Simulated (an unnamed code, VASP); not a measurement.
**One calculation of MnSi15, two programs**

File INCAR:

```
SYSTEM = MnSi15
PREC = Accurate
ENCUT = 680
EDIFF = 1E-6
ISMEAR = 0
SIGMA = 0.05
LREAL = Auto
LASPH = .TRUE.
NELM = 200
ALGO = Normal
ISIF = 2
LWAVE = .FALSE.
LCHARG = .FALSE.
LMAXMIX = 4
LDAU = .TRUE.
LDAUTYPE = 2
LDAUL = 2 -1
LDAUU = 3.5 0
LDAUJ = 0 0
LDAUPRINT = 1
GGA = PS
NBANDS = 52
GGA_COMPAT = .FALSE.
```

KPOINTS

```
Automatic mesh
0
G
  3 3 3
  0 0 0
```

File POSCAR:

```
MnSi15
1.0
    0.0000000000      5.4370000000      5.4370000000
    5.4370000000      0.0000000000      5.4370000000
    5.4370000000      5.4370000000      0.0000000000
Mn Si
1 15
Direct
    0.0000000000      1.0000000000      1.0000000000
    0.9996156210      0.9996156210      0.5003843790
    0.9996156210      0.5003843790      0.9996156210
    0.9996156210      0.5003843790      0.5003843790
    0.5003843790      0.9996156210      0.9996156210
    0.5003843790      0.9996156210      0.5003843790
    0.5003843790      0.5003843790      0.9996156210
    0.5000000000      0.5000000000      0.5000000000
    0.1288894793      0.1288894793      0.1288894793
    0.1288894793      0.1288894793      0.6133315620
    0.1288894793      0.6133315620      0.1288894793
    0.1256551594      0.6247816135      0.6247816135
    0.6133315620      0.1288894793      0.1288894793
    0.6247816135      0.1256551594      0.6247816135
    0.6247816135      0.6247816135      0.1256551594
    0.6247816135      0.6247816135      0.6247816135
```

Input for the unnamed code:

```yaml
crystal:
  lattice:
    - [0.0, 5.437, 5.437]
    - [5.437, 0.0, 5.437]
    - [5.437, 5.437, 0.0]
  atoms:
    - { symbol: Mn, position: [0.0, 1.0, 1.0] }
    - { symbol: Si, position: [0.999615621, 0.999615621, 0.500384379] }
    - { symbol: Si, position: [0.999615621, 0.500384379, 0.999615621] }
    - { symbol: Si, position: [0.999615621, 0.500384379, 0.500384379] }
    - { symbol: Si, position: [0.500384379, 0.999615621, 0.999615621] }
    - { symbol: Si, position: [0.500384379, 0.999615621, 0.500384379] }
    - { symbol: Si, position: [0.500384379, 0.500384379, 0.999615621] }
    - { symbol: Si, position: [0.5, 0.5, 0.5] }
    - { symbol: Si, position: [0.1288894793, 0.1288894793, 0.1288894793] }
    - { symbol: Si, position: [0.1288894793, 0.1288894793, 0.613331562] }
    - { symbol: Si, position: [0.1288894793, 0.613331562, 0.1288894793] }
    - { symbol: Si, position: [0.1256551594, 0.6247816135, 0.6247816135] }
    - { symbol: Si, position: [0.613331562, 0.1288894793, 0.1288894793] }
    - { symbol: Si, position: [0.6247816135, 0.1256551594, 0.6247816135] }
    - { symbol: Si, position: [0.6247816135, 0.6247816135, 0.1256551594] }
    - { symbol: Si, position: [0.6247816135, 0.6247816135, 0.6247816135] }
basis:
  ecutwfc: 420
  ecutrho_ratio: 4
kpoints:
  mp_grid: { grid: [3, 3, 3] }
hamiltonian:
  xc: pbesol
  hubbard: { sites: [{ site: 0, l: d, u_eff: 3.5 }] }
scf:
  occupations: { method: gaussian, width: 0.05 }
  lower_state_search: "off"
  max_iter: 150
output:
  forces: true
  stress: true
  eigenvalues: true
  populations: true
  hubbard: { sites: [{ site: 0, l: d }] }
```

Alike in both runs: task single point; functional PBEsol; k mesh 3 × 3 × 3; occupations gaussian, width 0.05 eV; no spin polarisation; Hubbard terms Mn d U = 3.5 eV.

|  | VASP | unnamed code |
| --- | --- | --- |
| version | VASP 6.6.1 | unnamed code |
| potentials or method | VASP PAW PBE potentials, release 64 (Mn_sv, Si) | scalar-relativistic, plane waves, PAW |
| plane-wave cutoff (eV) | 680 | 420 |
| valence electrons in the cell | 75 | 75 |

The unnamed code gave:

| Item | Value |
| --- | --- |
| gap on the k mesh at the Fermi level (eV) | none |
| pressure (GPa) | -0.4 |
| rms of the force components (eV/Å) | 0.333 |

Question: Which values does VASP return?

Answer: gap on the k mesh at the Fermi level (eV): none; pressure (GPa): -0.9; rms of the force components (eV/Å): 0.427.

VASP's potentials were made for PBE, not for PBEsol. The programs project onto different local orbitals, so the same U acts differently, and such runs can settle in different states. Atom by atom the forces differ by 0.107 eV/Å (rms over components). A gap of «none» marks a metal or a gap that the smearing closes. The unnamed code's warnings: filled band counts differ across k points.

Cost of the runs:

- unnamed code: 5.4 s of wall time on 4 threads of an AMD EPYC 9R45 (Zen 5), started by `dft run input.yaml --threads 4 --pin off --max-ram 8192MiB --backend cpu --events-out ev --progress --plain --runs-dir out`.

Each run was timed once on a host shared with other jobs, which can slow it. A time includes anything else that the run computed. The unnamed code was a development build. These times show the scale of the cost.
